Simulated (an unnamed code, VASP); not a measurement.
Two plane-wave programs on SnO3

File INCAR:

```
ALGO = Normal ; EDIFF = 1E-6
ENCUT = 520 ; GGA = PE
ISIF = 2 ; ISMEAR = 0
LASPH = True ; LCHARG = False
LREAL = False ; LWAVE = False
NBANDS = 42 ; NELM = 60
PREC = Accurate ; SIGMA = 0.1
```

File KPOINTS:

```
k-points
0
Gamma
  4 4 2
```

The input POSCAR:

```
SnO3
1.0
    0.0000000000     -3.1659651446      0.0000000000
   -4.2542555182      0.0000000000     -0.0121968483
    0.9495138087      0.0000000000     -7.7664244888
Sn O
2 6
Direct
    0.7500000000      0.7171703442      0.3501719988
    0.2500000000      0.2828296558      0.6498280012
    0.2500000000      0.4946250387      0.1911410299
    0.2500000000      0.8708791608      0.1918495148
    0.2500000000      0.7577544866      0.5364309427
    0.7500000000      0.5053749613      0.8088589701
    0.7500000000      0.1291208392      0.8081504852
    0.7500000000      0.2422455134      0.4635690573
```

Input for the unnamed code:

```yaml
crystal:
  lattice:
    - [0.0, -3.1659651446, 0.0]
    - [-4.2542555182, 0.0, -0.0121968483]
    - [0.9495138087, 0.0, -7.7664244888]
  atoms:
    - { symbol: Sn, position: [0.75, 0.7171703442, 0.3501719988] }
    - { symbol: Sn, position: [0.25, 0.2828296558, 0.6498280012] }
    - { symbol: O, position: [0.25, 0.4946250387, 0.1911410299] }
    - { symbol: O, position: [0.25, 0.8708791608, 0.1918495148] }
    - { symbol: O, position: [0.25, 0.7577544866, 0.5364309427] }
    - { symbol: O, position: [0.75, 0.5053749613, 0.8088589701] }
    - { symbol: O, position: [0.75, 0.1291208392, 0.8081504852] }
    - { symbol: O, position: [0.75, 0.2422455134, 0.4635690573] }
basis:
  ecutwfc: 420
kpoints:
  mp_grid: { grid: [4, 4, 2] }
hamiltonian:
  xc: pbe
scf:
  occupations: { method: gaussian, width: 0.1 }
  lower_state_search: "off"
output:
  forces: true
  stress: true
  eigenvalues: true
```

Alike in both runs: task single point; functional PBE; k mesh 4 × 4 × 2; occupations gaussian, width 0.1 eV; no spin polarisation.

|  | VASP | unnamed code |
| --- | --- | --- |
| version | VASP 6.6.1 | unnamed code |
| potentials or method | VASP PAW PBE potentials, release 64 (Sn_d, O) | scalar-relativistic, plane waves, PAW |
| plane-wave cutoff (eV) | 520 | 420 |
| valence electrons in the cell | 64 | 64 |

```csv
,VASP,unnamed code,unnamed code less VASP
gap on the k mesh at the Fermi level (eV),0.97,1.00,+0.027
least direct gap on the mesh (eV),1.15,1.17,+0.025
pressure (GPa),0.6,0.0,-0.62
"traceless stress, the component that is largest in VASP (GPa)",0.23,0.03,-0.207
rms of the force components (eV/Å),0.061,0.003,-0.0576
```

Atom by atom the forces differ by 0.063 eV/Å (rms over components).

The k mesh is coarse, so the values compare programs but aren't converged.

Run times:

|  | unnamed code | VASP |
| --- | --- | --- |
| wall time | 2.6 s | not given |
| run on | 1 thread | 1 core |
| processor | Intel Xeon 6975P-C (Granite Rapids) | Intel Xeon 6975P-C (Granite Rapids) |
| launch command | `dft run input.yaml --threads 1 --pin off --max-ram 2560MiB --backend cpu --events-out ev --progress --plain --runs-dir out` | `mpirun -np 1 vasp_std > vasp.out` |

Each time is that of a single run on a shared host, so it is rough. A run may also have computed things that aren't shown. The unnamed code was a development build. These times show the scale of the cost.
